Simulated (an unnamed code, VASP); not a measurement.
# Two plane-wave programs on LiSc2AlN2

```
Li Sc Al N
1.0
    -2.21391    2.21391    4.08625
     2.21391   -2.21391    4.08625
     2.21391    2.21391   -4.08625
Li Sc Al N
1 2 1 2
Direct
  0.00000 0.00000 0.00000
  0.75000 0.25000 0.50000
  0.25000 0.75000 0.50000
  0.50000 0.50000 0.00000
  0.25989 0.25989 0.00000
  0.74011 0.74011 0.00000
```

Change from the starting cell: species swapped into the LuNi2B2C type (I4/mmm, No. 139).

Alike in both runs: task relaxation of cell and atoms; functional PBE; k mesh 10 × 10 × 10; occupations gaussian, width 0.1 eV; no spin polarisation.

```csv
,VASP,unnamed code
version,VASP 6.6.1,unnamed code
potentials or method,"VASP PAW PBE potentials, release 64 (Li_sv, Sc_sv, Al, N)","scalar-relativistic, plane waves, PAW"
plane-wave cutoff (eV),600,420
valence electrons in the cell,38,38
```

VASP gave:

| Property | Result |
| --- | --- |
| gap on the k mesh at the Fermi level, each at its own relaxed structure (eV) | none |
| relaxed volume (Å³/atom) | 13.40 |
| relaxed length of the cell vector where the two differ most in proportion (Å) | 5.151 |

Problem. What did the unnamed code give for the same quantities?

Solution. gap on the k mesh at the Fermi level, each at its own relaxed structure (eV): none; relaxed volume (Å³/atom): 13.37; relaxed length of the cell vector where the two differ most in proportion (Å): 5.151.

A gap of «none» marks a metal or a gap that the smearing closes.

Noted on VASP's run: the cutoff is under 1.25 times that of the potentials, so the pressure is a little rough.

How long it took:

|  | VASP | unnamed code |
| --- | --- | --- |
| wall time | not given | 31 s |
| run on | 1 core | 1 thread |
| processor | Intel Xeon 8259CL | Intel Xeon Platinum 8488C (Sapphire Rapids) |
| launch command | `mpirun -np 1 vasp_std > vasp.out` | `dft run input.yaml --threads 1 --pin off --max-ram 2560MiB --backend cpu --events-out ev --progress --plain --runs-dir out` |

Each run was timed once on a shared host, so it is rough. The unnamed code's time covers its whole relaxation, of 4 steps. The unnamed code was a development build. These times show the scale of the cost.
